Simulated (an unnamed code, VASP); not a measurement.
Si: VASP beside the unnamed code

```
CELL_PARAMETERS angstrom
0.00000 2.69490 4.70435
2.45414 0.00000 4.70435
2.45414 2.69490 0.00000
ATOMIC_POSITIONS crystal
Si 0.22023 0.22023 0.77977
Si 0.77977 0.77977 0.22023
Si 0.27261 0.72739 0.27261
Si 0.72739 0.27261 0.72739
```

Alike in both runs: task single point; functional r2SCAN; k mesh 8 × 8 × 8; occupations fermi-dirac, width 0.05 eV; no spin polarisation.

```csv
,VASP,unnamed code
version,VASP 6.6.1,unnamed code
potentials or method,"VASP PAW PBE potentials, release 64 (Si)",unnamed-code PAW
plane-wave cutoff (eV),520,500
valence electrons in the cell,16,16
```

VASP gave:

- gap on the k mesh at the Fermi level (eV): none
- pressure (GPa): -1.9
- traceless stress, the component that is largest in VASP (GPa): -0.38
- rms of the force components (eV/Å): 0.013

Which values does the unnamed code return?

gap on the k mesh at the Fermi level (eV): none; pressure (GPa): -1.8; traceless stress, the component that is largest in VASP (GPa): -0.43; rms of the force components (eV/Å): 0.015.

VASP's potentials were made for PBE, not for r2SCAN. Atom by atom the forces differ by 0.005 eV/Å (rms over components). A gap of «none» marks a metal or a gap that the smearing closes.

Time and hardware:

- unnamed code: 6.9 s of wall time on 2 threads of an AMD EPYC 7R43 (Zen 3), started by `dft run input.yaml --threads 2 --pin off --max-ram 5632MiB --backend cpu --events-out ev --progress --plain --runs-dir out`.

Each run was timed once on a shared host, so it is rough. A run may also have computed things that aren't shown. The unnamed code was a development build.
